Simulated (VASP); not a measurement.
A run of VASP 6.6.1 is set up as follows.

INCAR

```
ALGO = Normal
EDIFF = 1E-6
ENCUT = 520
GGA = PE
ISIF = 2
ISMEAR = 0
LASPH = T
LCHARG = F
LREAL = F
LWAVE = F
NBANDS = 30
NELM = 80
PREC = Accurate
SIGMA = 0.1
```

KPOINTS

```
k-points
0
Gamma
  6 6 2
```

POSCAR

```
RbLa2Cl2
1.0
    4.8875008068     -0.0000000028      0.0000000000
   -2.4437504010      4.2326998611      0.0000000000
    0.0000000000      0.0000000000     10.2204501052
Rb La Cl
1 2 2
Direct
    0.0000000000      0.0000000000      0.0000000000
    0.3333333333      0.6666666667      0.6211921757
    0.6666666667      0.3333333333      0.3788078243
    0.6666666667      0.3333333333      0.6637169143
    0.3333333333      0.6666666667      0.3362830857
```

Potentials or basis: VASP PAW PBE potentials, release 64 (Rb_sv, La, Cl).

Run with:

```console
$ cat potpaw_PBE.64/Rb_sv/POTCAR potpaw_PBE.64/La/POTCAR potpaw_PBE.64/Cl/POTCAR > POTCAR
$ mpirun -np 1 vasp_std > vasp.out
```

Q: What does it give for the pressure?

A: 0.1 GPa.

Q: What does it give for the band gap on the k mesh?

A: Zero (an odd number of electrons rules out a gap without spin polarisation).

Forces on the atoms (eV/Å):
```
Rb   0.000  0.000  0.000
La   0.000  0.000 -0.008
La   0.000  0.000  0.008
Cl   0.000  0.000 -0.006
Cl   0.000  0.000  0.006
```

Caveat: spin-orbit coupling is left out, which moves the levels of the heavy elements.

The PBE single point behind this (5 atoms in its input) took 2.6 min of wall time on one MPI rank of Intel Xeon Platinum 8259CL (Skylake/Cascade Lake). The host was shared with other jobs, which can slow a run.
